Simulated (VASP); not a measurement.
Write the native input for VASP 6.6.1 that does the following.

| Property | Result |
| --- | --- |
| Task | single point |
| Functional | revPBE |
| Potentials or basis | VASP PAW PBE potentials, release 64 (Mo_sv, S) |
| Cutoff | 500 eV |
| k mesh | 8 × 8 × 8 |
| Occupations | gaussian, width 0.05 eV |
| Spin | collinear spin |
| Starting moments | [0.05, 0.0, 0.0] μB |
| Dipole correction | no |
| Further INCAR settings | ALGO = Normal; EDIFF = 1e-06; NBANDS = 24 |

The structure of MoS2 lies in POSCAR:

```
MoS2
1.0
    1.6106779587      0.9299253531      7.6140101526
   -1.6106779587      0.9299253531      7.6140101526
    0.0000000000     -1.8598507061      7.6140101526
Mo S
1 2
Direct
    0.0000000000      0.0000000000      0.0000000000
    0.7356136914      0.7356136914      0.7356136914
    0.2643863086      0.2643863086      0.2643863086
```

One way to write it, as run:

INCAR

```
PREC     = Accurate       # precision mode
ENCUT    = 500            # plane-wave cutoff, eV
EDIFF    = 1E-6           # SCF threshold, eV
ISMEAR   = 0              # smearing method
SIGMA    = 0.05           # smearing width, eV
LREAL    = False          # projectors in reciprocal space
LASPH    = True           # aspherical terms in the spheres
NELM     = 200            # most SCF steps
ALGO     = Normal         # electronic algorithm
ISIF     = 2              # what is computed and relaxed
LWAVE    = False          # write WAVECAR
LCHARG   = True           # write CHGCAR
ISPIN    = 2              # spin polarisation
MAGMOM   = 0.05 0 0       # initial moments
LORBIT   = 11             # projections on sites
LMAXMIX  = 4              # l up to which the mixer works
GGA      = RE             # functional
LELF     = True           # ELF
LVHAR    = True         
NBANDS   = 24             # bands
GGA_COMPAT= False
```

KPOINTS

```
Automatic mesh
0
Gamma
  8 8 8
```

Potentials or basis: VASP PAW PBE potentials, release 64 (Mo_sv, S).

Launch:

```bash
$ cat potpaw_PBE.64/Mo_sv/POTCAR potpaw_PBE.64/S/POTCAR > POTCAR
$ mpirun -np 1 vasp_std > vasp.out
```

Results of the run:

```
Pressure                                              : 0.1 GPa
Largest force                                         : 0.020 eV/Å
Band gap on the k mesh                                : zero (filled and empty bands overlap)
Net moment                                            : 0.00 μB per cell
Valence electrons inside the program's atomic spheres : Mo 12.34; S 3.69
```

Caveat: the PAW data sets were made with another functional, which shifts forces and pressure a little.

Wall time 41 min on 1 thread of Oxide Virtual Turin-like Processor, with other jobs on the host, peak memory 0.67 GiB.
